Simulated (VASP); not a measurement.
# Au (P6_3/mmc) in VASP: further runs

Au is run at these levels: PBEsol; tasks: single point, relaxation of cell and atoms.

Program: VASP 6.6.1. These are calculated values, not measurements. Logs are shortened: lines on timing, memory, paths and dates and some standing lists are left out, and cuts for length are marked.

### Step 1. The cell of the first run

Symmetry: P6_3/mmc, No. 194, hexagonal system. The conventional cell has a = 2.866 Å, b = 2.866 Å, c = 4.789 Å, α = 90.00°, β = 90.00°, γ = 120.00°. Au (site symmetry -6m2) has 12 Au at 2.87 to 2.91 Å within 3.8 Å.

This isn't the form of Au at room conditions, which is fcc.

### Step 2. Single point, PBEsol

The input, INCAR:

```
SYSTEM = Au
PREC = Accurate ; ENCUT = 520
EDIFF = 1E-7 ; ISMEAR = 0
SIGMA = 0.1 ; LREAL = .False.
LASPH = .True. ; NELM = 80
ALGO = Fast ; ISIF = 2
LWAVE = .False. ; LCHARG = .False.
GGA = PS ; NBANDS = 18
```

The input, KPOINTS:

```
regular mesh
0
Gamma
  18 18 10
  0 0 0
```

The input, POSCAR:

```
Au
1.0
    2.8656667641      0.0000000000      0.0000000000
   -1.4328333820      2.4817402165      0.0000000000
    0.0000000000      0.0000000000      4.7889298505
Au
2
Direct
    0.3333333333      0.6666666667      0.7500000000
    0.6666666667      0.3333333333      0.2500000000
```

Potentials or basis: VASP PAW PBE potentials, release 64 (Au).

On the command line:

```console
$ cat potpaw_PBE.64/Au/POTCAR > POTCAR
$ mpirun -np 1 vasp_std > vasp.out
```

OUTCAR:

```text
SYSTEM = Au
   PREC = Accurate
   ENCUT = 520
   EDIFF = 1E-7
   ISMEAR = 0
   LREAL = .False.
   LASPH = .True.
   NELM = 80
   ISIF = 2
   GGA = PS

 ion  position               nearest neighbor table
   1  0.333  0.667  0.750-   2 2.91   2 2.91   2 2.91   2 2.91   2 2.91   2 2.91
   2  0.667  0.333  0.250-   1 2.91   1 2.91   1 2.91   1 2.91   1 2.91   1 2.91

  LATTYP: Found a hexagonal cell.
 ALAT       =     2.8656667641
 C/A-ratio  =     1.6711398235

  Lattice vectors:

 A1 = (   2.8656667641,   0.0000000000,   0.0000000000)
 A2 = (  -1.4328333820,   2.4817402165,   0.0000000000)
 A3 = (   0.0000000000,   0.0000000000,   4.7889298505)

Analysis of symmetry for initial positions (statically):
=====================================================================
 Subroutine PRICEL returns:
 Original cell was already a primitive cell.

 Routine SETGRP: Setting up the symmetry group for a
 hexagonal supercell.

 Subroutine GETGRP returns: Found 24 space group operations
 (whereof 12 operations were pure point group operations)
 out of a pool of 24 trial point group operations.

The static configuration has the point symmetry D_3d.
 The point group associated with its full space group is D_6h.

Analysis of symmetry for dynamics (positions and initial velocities):
=====================================================================
 Subroutine PRICEL returns:
 Original cell was already a primitive cell.

 Routine SETGRP: Setting up the symmetry group for a
 hexagonal supercell.

 Subroutine GETGRP returns: Found 24 space group operations
 (whereof 12 operations were pure point group operations)
 out of a pool of 24 trial point group operations.

The dynamic configuration has the point symmetry D_3d.
 The point group associated with its full space group is D_6h.

 Subroutine INISYM returns: Found 24 space group operations
 (whereof 12 operations are pure point group operations),
 and found     1 'primitive' translations

----------------------------------------------------------------------------------------

                                     Primitive cell

  volume of cell :      34.0581

  direct lattice vectors                    reciprocal lattice vectors
     2.865666764  0.000000000  0.000000000     0.348958927  0.201471531  0.000000000
    -1.432833382  2.481740216  0.000000000     0.000000000  0.402943061  0.000000000
     0.000000000  0.000000000  4.788929850     0.000000000  0.000000000  0.208814919

  length of vectors
     2.865666764  2.865666764  4.788929850     0.402943061  0.402943061  0.208814919

  position of ions in fractional coordinates (direct lattice)
     0.333333333  0.666666667  0.750000000
     0.666666667  0.333333333  0.250000000

  ion indices of the primitive-cell ions
   primitive index   ion index
                 1           1
                 2           2

----------------------------------------------------------------------------------------

 KPOINTS: regular mesh

Automatic generation of k-mesh.
 Grid dimensions read from file:
 generate k-points for:   18   18   10

 Generating k-lattice:

  Cartesian coordinates                     Fractional coordinates (reciprocal lattice)
     0.019386607  0.011192863  0.000000000     0.055555556  0.000000000  0.000000000
     0.000000000  0.022385726  0.000000000     0.000000000  0.055555556  0.000000000
     0.000000000  0.000000000  0.020881492     0.000000000  0.000000000  0.100000000

  Length of vectors
     0.022385726  0.022385726  0.020881492

  Shift w.r.t. Gamma in fractional coordinates (k-lattice)
     0.000000000  0.000000000  0.000000000

 Subroutine IBZKPT returns following result:
 ===========================================

 Found    222 irreducible k-points:

 Following reciprocal coordinates:
            Coordinates               Weight
  0.000000  0.000000  0.000000      1.000000
  0.055556  0.000000  0.000000      6.000000
  0.111111  0.000000  0.000000      6.000000
  0.166667  0.000000  0.000000      6.000000
  0.222222  0.000000  0.000000      6.000000
  0.277778  0.000000  0.000000      6.000000
[... 16 lines left out ...]
  0.333333  0.111111  0.000000     12.000000
  0.388889  0.111111  0.000000     12.000000
 [... further k-points ...]
   k-points           NKPTS =    222   k-points in BZ     NKDIM =    222   number of bands    NBANDS=     18
   number of dos      NEDOS =    301   number of ions     NIONS =      2
   total plane-waves  NPLWV =  20736
   dimension x,y,z NGX =    24 NGY =   24 NGZ =   36
   dimension x,y,z NGXF=    48 NGYF=   48 NGZF=   72
   ions per type =               2
   NGX,Y,Z   is equivalent  to a cutoff of  13.92, 13.92, 12.50 a.u.
   NGXF,Y,Z  is equivalent  to a cutoff of  27.85, 27.85, 24.99 a.u.
 SYSTEM =  Au
   PREC   = accura    normal or accurate (medium, high low for compatibility)
   ISTART =      0    job   : 0-new  1-cont  2-samecut
   ICHARG =      2    charge: 1-file 2-atom 10-const
   ISPIN  =      1    spin polarized calculation?
   LNONCOLLINEAR =      F non collinear calculations
   LSORBIT =      F    spin-orbit coupling
   LASPH  =      T    aspherical Exc in radial PAW
   ENCUT  =  520.0 eV  38.22 Ry    6.18 a.u.   5.33  5.33  8.90*2*pi/ulx,y,z
   NELM   =     80;   NELMIN=  2; NELMDL= -5     # of ELM steps
   EDIFF  = 0.1E-06   stopping-criterion for ELM
   LREAL  =      F    real-space projection
   EDIFFG = 0.1E-05   stopping-criterion for IOM
   NSW    =      0    number of steps for IOM
   IBRION =     -1    ionic relax: 0-MD 1-quasi-New 2-CG
   NFREE  =      0    steps in history (QN), initial steepest desc. (CG)
   ISIF   =      2    stress and relaxation
   ISYM   =      2    0-nonsym 1-usesym 2-fastsym
   POTIM  = 0.5000    time-step for ionic-motion
   TEBEG  =    0.0;   TEEND  =   0.0 temperature during run
   PSTRESS=    0.0 pullay stress
   NELECT =      22.0000    total number of electrons
   NUPDOWN=      -1.0000    fix difference up-down
   EMIN   =  10.00;   EMAX   =-10.00  energy-range for DOS
   EFERMI =   0.00;   METHOD = LEGACY
   ISMEAR =     0;   SIGMA  =   0.10  broadening in eV -4-tet -1-fermi 0-gaus
   EFERMI_NEDOS =   21; number of points for ismear=-14 and -15
   IALGO  =     68    algorithm
   IMIX   =      4    mixing-type and parameters
     AMIX     =   0.40;   BMIX     =  1.00
     AMIX_MAG =   1.60;   BMIX_MAG =  1.00
  volume/ion in A,a.u.               =      17.03       114.92
  Fermi-wavevector in a.u.,A,eV,Ry     =   1.415171  2.674285 27.248507  2.002709
  Thomas-Fermi vector in A             =   2.536637
   LORBIT       =      0    0 simple, 1 ext, 2 COOP (PROOUT), +10 PAW based schemes
   GGA     = PS    functional components
   LHFCALC =     F    Hartree Fock is set to
   AEXX    =    0.0000 exact exchange contribution
   IVDW    =     0    specifies the selected vdW correction
   LEPSILON=     F    determine dielectric tensor
   LRPA    =     F    only Hartree local field effects (RPA)
 non-spin polarized calculation
 RMM-DIIS sequential band-by-band and
 Gauss-broadening in eV      SIGMA  =   0.10
  energy-cutoff  :      520.00
  volume of cell :       34.06
 maximum number of plane-waves:       930
 NGX is ok and might be reduce to    24

 number of electron      22.0000004 magnetization

 Free energy of the ion-electron system (eV)
  ---------------------------------------------------
  ext. energy  EPLUGINS =         0.00000000
  ---------------------------------------------------
  free energy    TOTEN  =        -7.82957205 eV

  energy without entropy =       -7.82469004  energy(sigma->0) =       -7.82713104

 E-fermi :   9.2356     XC(G=0): -12.8891

 val. band max:        9.2346921701   @ k =   0.4444   0.0556   0.2000
 cond. band min:       9.2389238900   @ k =   0.2778   0.2222   0.2000
 fundamental gap:      0.0042317199
 Fermi energy:         9.2356428418

 k-point     1 :       0.0000    0.0000    0.0000
  band No.  band energies     occupation
      1      -0.6397      2.00000
      2       1.8731      2.00000
      3       4.4515      2.00000
      4       4.7108      2.00000
      5       4.7108      2.00000
      6       5.0322      2.00000
[... 10 lines left out ...]
     17      27.7014      0.00000
     18      27.7014      0.00000

 k-point     2 :       0.0556    0.0000    0.0000
  band No.  band energies     occupation
      1      -0.5415      2.00000
      2       1.9549      2.00000
      3       4.4093      2.00000
      4       4.7452      2.00000
      5       4.7767      2.00000
      6       4.9959      2.00000
[... 10 lines left out ...]
     17      27.1428      0.00000
     18      27.2122      0.00000

 k-point     3 :       0.1111    0.0000    0.0000
  band No.  band energies     occupation
      1      -0.2534      2.00000
      2       2.1849      2.00000
      3       4.2900      2.00000
      4       4.8134      2.00000
      5       4.9470      2.00000
      6       4.9707      2.00000
[... 10 lines left out ...]
     17      25.9995      0.00000
     18      27.2284      0.00000

 k-point     4 :       0.1667    0.0000    0.0000
  band No.  band energies     occupation
      1       0.2036      2.00000
      2       2.5046      2.00000
      3       4.1514      2.00000
      4       4.7062      2.00000
      5       4.8646      2.00000
      6       5.1390      2.00000
[... 375 lines left out ...]
      4       4.2507      2.00000
      5       4.6749      2.00000
      6       4.8025      2.00000
[... 10 lines left out ...]
     17      23.1860      0.00000
     18      24.9416      0.00000

 k-point    23 :       0.3333    0.1111    0.0000
  band No.  band energies     occupation
      1       2.5207      2.00000
      2       2.8068      2.00000
      3       3.1864      2.00000
      4       4.6226      2.00000
      5       4.6274      2.00000
      6       5.0469      2.00000
[... 10 lines left out ...]
     17      22.2668      0.00000
     18      24.2964      0.00000

 k-point    24 :       0.3889    0.1111    0.0000
  band No.  band energies     occupation
      1       2.6411      2.00000
      2       2.7055      2.00000
      3       3.0315      2.00000
      4       4.6152      2.00000
      5       4.9238      2.00000
      6       4.9985      2.00000
[... 10 lines left out ...]
     17      21.4588      0.00000
     18      23.9115      0.00000

 [... further k-points ...]

------------------------ aborting loop because EDIFF is reached ----------------------------------------

  FORCE on cell =-STRESS in cart. coord.  units (eV):
  Direction    XX          YY          ZZ          XY          YZ          ZX
  --------------------------------------------------------------------------------------
  -------------------------------------------------------------------------------------
  Total       -0.0551525     -0.0551525     -0.0615846     -0.0000000     -0.0000000      0.0000000
  in kB       -2.5945101     -2.5945101     -2.8970915     -0.0000000     -0.0000000      0.0000000
  external PRESSURE =      -2.6953706 kB  Pullay stress =       0.0000000 kB

 VOLUME and BASIS-vectors are now :
 -----------------------------------------------------------------------------
  energy-cutoff  :      520.00
  volume of cell :       34.06
      direct lattice vectors                 reciprocal lattice vectors
     2.865666764  0.000000000  0.000000000     0.348958927  0.201471531  0.000000000
    -1.432833382  2.481740216  0.000000000     0.000000000  0.402943061  0.000000000
     0.000000000  0.000000000  4.788929850     0.000000000  0.000000000  0.208814919

 POSITION                                       TOTAL-FORCE (eV/Angst)
 -----------------------------------------------------------------------------------
     -0.00000      1.65449      3.59170         0.000000      0.000000      0.000000
      1.43283      0.82725      1.19723        -0.000000      0.000000      0.000000
 -----------------------------------------------------------------------------------
    total drift:                               -0.000000      0.000000     -0.000000

  FREE ENERGIE OF THE ION-ELECTRON SYSTEM (eV)
  ---------------------------------------------------
  free  energy   TOTEN  =        -7.8295720505 eV

  energy  without entropy=       -7.8246900366  energy(sigma->0) =       -7.82713104
```

Run time: 1.8 min. Hardware: 1 thread of AMD EPYC 7R13 (Zen 3), shared host; peak memory 0.21 GiB.

What came out:

| Quantity | Value |
| --- | --- |
| Free energy | -7.8296 eV |
| Pressure | -0.3 GPa |
| Band gap on the k mesh | zero (bands 11 and 12 overlap by 6.92 eV) |

Caveat: the PAW data sets were made with another functional, which shifts forces and pressure a little; spin-orbit coupling is left out, which moves the levels of the heavy elements.

### Step 3. Relaxation of cell and atoms, PBEsol

This run uses another cell than the first one, of 18.02 Å³/atom.

The input, INCAR:

```
PREC     = Accurate       # precision mode
ENCUT    = 600            # plane-wave cutoff, eV
EDIFF    = 1E-6           # SCF threshold, eV
ISMEAR   = 0              # smearing method
SIGMA    = 0.1            # smearing width, eV
LREAL    = F              # projectors in reciprocal space
LASPH    = T              # aspherical terms in the spheres
NELM     = 80             # most SCF steps
ALGO     = Fast           # electronic algorithm
ISIF     = 3              # what is computed and relaxed
LWAVE    = F              # write WAVECAR
LCHARG   = F              # write CHGCAR
GGA      = PS             # functional
IBRION   = 2              # ionic algorithm
NSW      = 70             # ionic steps
EDIFFG   = -0.005         # ionic threshold
```

The input, KPOINTS:

```
regular mesh
0
Gamma
  18 18 10
```

The input, POSCAR:

```
Au
1.0
    2.9169619562      0.0000000000      0.0000000000
   -1.4584809781      2.5261631559      0.0000000000
    0.0000000000      0.0000000000      4.8900307706
Au
2
Direct
    0.3333333333      0.6666666667      0.7500000000
    0.6666666667      0.3333333333      0.2500000000
```

Potentials or basis: VASP PAW PBE potentials, release 64 (Au).

On the command line:

```console
$ cat potpaw_PBE.64/Au/POTCAR > POTCAR
$ mpirun -np 1 vasp_std > vasp.out
```

It took 8.3 min on 1 thread of AMD EPYC 7R13 (Zen 3), shared host; peak memory 0.25 GiB.

Results (log left out):

| Quantity | Value |
| --- | --- |
| Free energy | -7.8296 eV |
| Relaxed volume | 17.01 Å³/atom |
| Relaxed cell | a = 2.865 Å, b = 2.865 Å, c = 4.786 Å, α = 90.00°, β = 90.00°, γ = 120.00° |
| Space group after relaxing (to 0.1 Å) | P6_3/mmc (No. 194) |
| Energy gained by relaxing | 27.6 meV/atom |
| Ionic steps | 13 |
| Pressure after relaxing | 0.0 GPa |
| Band gap on the k mesh | zero (bands 11 and 12 overlap by 6.92 eV) |

The path:
| step | energy change (eV) | largest force (eV/Å) | pressure (GPa) | volume (Å³) |
| --- | --- | --- | --- | --- |
| 1 | 0.0000 | 0.0000 | -8.23 | 36.03 |
| 2 | 0.0737 | 0.0000 | 17.32 | 31.42 |
| 3 | -0.0551 | 0.0000 | -0.39 | 34.07 |
| 4 | -0.0551 | 0.0000 | 0.14 | 34.00 |
| 5 | -0.0551 | 0.0000 | -0.24 | 34.07 |
| 6 | -0.0552 | 0.0000 | -0.14 | 34.05 |
| 7 | -0.0552 | 0.0000 | -0.10 | 34.05 |
| 8 | -0.0552 | 0.0000 | -0.06 | 34.04 |
| 9 | -0.0552 | 0.0000 | -0.07 | 34.04 |
| 10 | -0.0552 | 0.0000 | -0.08 | 34.04 |
| 11 | -0.0552 | 0.0000 | -0.08 | 34.04 |
| 12 | -0.0552 | 0.0000 | 0.08 | 34.01 |
| 13 | -0.0552 | 0.0000 | 0.03 | 34.03 |

Final structure:
```
Au
1.0
     2.86519    0.00000    0.00000
    -1.43259    2.48132    0.00000
     0.00000    0.00000    4.78644
Au
2
Direct
  0.33333 0.66667 0.75000
  0.66667 0.33333 0.25000
```

Levels at points of the mesh, in eV from the Fermi level:
```csv
k point,band 8,band 9,band 10,band 11,band 12,band 13,band 14,band 15
"(0.00, 0.00, 0.00)",-3.53,-3.53,-2.13,-2.13,-1.14,2.79,14.57,15.83
"(0.50, 0.00, 0.00)",-1.88,-1.83,-1.63,0.38,1.59,5.80,7.34,7.42
"(0.00, 0.00, 0.50)",-4.57,-2.59,-2.59,-2.59,-2.59,10.77,10.77,14.88
"(0.50, 0.00, 0.50)",-2.38,-1.71,-1.71,0.45,0.45,4.00,4.00,13.32
```

Caveat: the PAW data sets were made with another functional, which shifts forces and pressure a little; spin-orbit coupling is left out, which moves the levels of the heavy elements.
